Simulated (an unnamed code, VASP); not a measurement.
## One calculation of MnGa3, two programs

Contents of INCAR:

```
SYSTEM = MnGa3
PREC = Accurate
ENCUT = 520
EDIFF = 1E-6
ISMEAR = 0
SIGMA = 0.1
LREAL = .False.
LASPH = .True.
NELM = 60
ALGO = Fast
ISIF = 2
LWAVE = .False.
LCHARG = .True.
GGA = PS
LELF = .True.
LVHAR = .True.
NBANDS = 34
```

File KPOINTS:

```
Automatic mesh
0
Gamma
  12 12 12
  0 0 0
```

Contents of POSCAR:

```
MnGa3
1.0
    0.0000000000      3.1769426435      3.1769426435
    3.1769426435      0.0000000000      3.1769426435
    3.1769426435      3.1769426435      0.0000000000
Ga Mn
3 1
Direct
    0.2500000000      0.2500000000      0.2500000000
    0.7500000000      0.7500000000      0.7500000000
    0.5000000000      0.5000000000      0.5000000000
    0.0000000000      0.0000000000      0.0000000000
```

Input for the unnamed code:

```yaml
crystal:
  lattice:
    - [0.0, 3.1769426454, 3.1769426454]
    - [3.1769426454, 0.0, 3.1769426454]
    - [3.1769426454, 3.1769426454, 0.0]
  atoms:
    - { symbol: Ga, position: [0.25, 0.25, 0.25] }
    - { symbol: Ga, position: [0.75, 0.75, 0.75] }
    - { symbol: Ga, position: [0.5, 0.5, 0.5] }
    - { symbol: Mn, position: [0.0, 0.0, 0.0] }
basis:
  ecutwfc: 420
kpoints:
  mp_grid: { grid: [12, 12, 12] }
hamiltonian:
  xc: pbesol
scf:
  occupations: { method: gaussian, width: 0.1 }
  lower_state_search: "off"
output:
  forces: true
  stress: true
  eigenvalues: true
```

Alike in both runs: task single point; functional PBEsol; k mesh 12 × 12 × 12; occupations gaussian, width 0.1 eV; no spin polarisation.

|  | VASP | unnamed code |
| --- | --- | --- |
| version | VASP 6.6.1 | unnamed code |
| potentials or method | VASP PAW PBE potentials, release 64 (Ga_d, Mn_pv) | scalar-relativistic, plane waves, PAW |
| plane-wave cutoff (eV) | 520 | 420 |
| valence electrons in the cell | 52 | 54 |

|  | VASP | unnamed code | unnamed code less VASP |
| --- | --- | --- | --- |
| gap on the k mesh at the Fermi level (eV) | none | none | - |
| pressure (GPa) | -9.8 | -10.0 | -0.12 |

VASP's potentials were made for PBE, not for PBEsol. A gap of «none» marks a metal or a gap that the smearing closes. VASP's potentials hold 52 valence electrons a cell and the unnamed code's 54, so a difference there can come from the potentials and not from the codes.

Run times:

- unnamed code: 19 s of wall time on 1 thread of an AMD EPYC (Zen 3), started by `dft run input.yaml --threads 1 --pin off --max-ram 2560MiB --backend cpu --events-out ev --progress --plain --runs-dir out`.

Each run was timed once on a host shared with other jobs, which can slow it. A run may also have computed things that aren't shown. The unnamed code was a development build. These times show the scale of the cost.
